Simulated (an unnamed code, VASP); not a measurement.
## HfTeSe5 in VASP and in the unnamed code

```
Hf Te Se
1.0
     0.00000    4.94163    4.94163
     4.94163    0.00000    4.94163
     4.94163    4.94163    0.00000
Hf Te Se
1 1 5
Direct
  0.50000 0.50000 0.50000
  0.00000 0.00000 0.00000
  0.15072 0.15072 0.15072
  0.15072 0.15072 0.54784
  0.15072 0.54784 0.15072
  0.54784 0.15072 0.15072
  0.75000 0.75000 0.75000
```

Alike in both runs: functional PBE; k mesh 2 × 2 × 2; occupations gaussian, width 0.15 eV; no spin polarisation.

The unnamed code relaxed the structure, and its values are those at the end. VASP's run is a single point on that final structure, the one shown.

|  | VASP | unnamed code |
| --- | --- | --- |
| version | VASP 6.6.1 | unnamed code |
| potentials or method | VASP PAW PBE potentials, release 64 (Hf_pv, Te, Se) | scalar-relativistic, plane waves, PAW |
| plane-wave cutoff (eV) | 500 | 420 |
| valence electrons in the cell | 46 | 122 |

VASP gave:

* gap on the k mesh at the Fermi level (eV): none
* pressure (GPa): -0.2
* rms of the force components (eV/Å): 0.031

Q: Estimate the unnamed code's values.

A: gap on the k mesh at the Fermi level (eV): none; pressure (GPa): -0.2; rms of the force components (eV/Å): 0.024.

A gap of «none» marks a metal or a gap that the smearing closes. VASP's potentials hold 46 valence electrons a cell and the unnamed code's 122, so a difference there can come from the potentials and not from the codes.

The k mesh is coarse, so the values compare programs but aren't converged. Spin-orbit coupling is off throughout.

Run times:

|  | VASP | unnamed code |
| --- | --- | --- |
| wall time | not given | 43 s |
| run on | 1 core | 1 thread |
| processor | Intel Xeon Platinum 8259CL (Skylake/Cascade Lake) | Intel Xeon Platinum 8259CL (Skylake/Cascade Lake) |
| launch command | `mpirun -np 1 vasp_std > vasp.out` | `dft run input.yaml --threads 1 --pin off --max-ram 2560MiB --backend cpu --events-out ev --progress --plain --runs-dir out` |

Each time is that of a single run on a host shared with other jobs, which can slow it. The unnamed code's time covers its whole relaxation, of 10 steps. The unnamed code was a development build. These times show the scale of the cost.
